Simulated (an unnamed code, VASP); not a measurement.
# One calculation of I, two programs

```
CELL_PARAMETERS angstrom
-1.61746 1.61746 4.26481
1.61746 -1.61746 4.26481
1.61746 1.61746 -4.26481
ATOMIC_POSITIONS crystal
I 0.00000 0.00000 0.00000
```

Alike in both runs: task relaxation of cell and atoms; functional PBE; dispersion D3(BJ); k mesh 18 × 18 × 18; occupations gaussian, width 0.1 eV; no spin polarisation.

|  | VASP | unnamed code |
| --- | --- | --- |
| version | VASP 6.6.1 | unnamed code |
| potentials or method | VASP PAW PBE potentials, release 64 (I), cutoff 600 eV | scalar-relativistic, plane waves, PAW |
| valence electrons in the cell | 7 | 17 |

```csv
,VASP,unnamed code,unnamed code less VASP
"gap on the k mesh at the Fermi level, each at its own relaxed structure (eV)",none,none,-
relaxed volume (Å³/atom),37.59,37.73,+0.139
relaxed cell length with the largest relative difference (Å),4.317,4.326,+0.0091
```

A gap of «none» marks a metal or a gap that the smearing closes. VASP's potentials hold 7 valence electrons a cell and the unnamed code's 17, so a difference there can come from the potentials and not from the codes.

Neither program's run includes spin-orbit coupling. Noted on VASP's run: the volume moved by over 15 %.
